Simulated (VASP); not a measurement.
The system is MoS2, a slab with vacuum.

```
Mo S
1.0
     3.18388    0.00000    0.00000
    -1.59194    2.75732    0.00000
     0.00000    0.00000   30.57252
Mo S
1 2
Direct
  0.33333 0.66667 0.29438
  0.66667 0.33333 0.34516
  0.66667 0.33333 0.24360
```

Base run:

```yaml
Program: VASP 6.6.1
Functional: PBE
Potentials_or_basis: VASP PAW PBE potentials, release 64 (Mo_sv, S)
Cutoff: 520 eV
k_mesh: 12 × 12 × 1
Occupations: fermi-dirac, width 0.02 eV
Spin: no spin polarisation
```

Its results: band gap on the k mesh 1.61 eV, indirect (least direct gap 1.66 eV).

Task: The run is repeated on the same cell with these changes: functional from PBE to r2SCAN; occupations from fermi-dirac, width 0.02 eV to gaussian, width 0.01 eV. What comes out?

Result: Band gap on the k mesh 1.69 eV, indirect (least direct gap 1.77 eV).

A k mesh can miss the band edges.

Wall-clock times with 3 atoms in the input: PBE single point, 1.8 min; r2SCAN single point, 9.8 min. They ran on one MPI rank of Intel Xeon Platinum 8488C (Sapphire Rapids). Each time covers all that its run computed. The hosts were shared, so the times are rough.
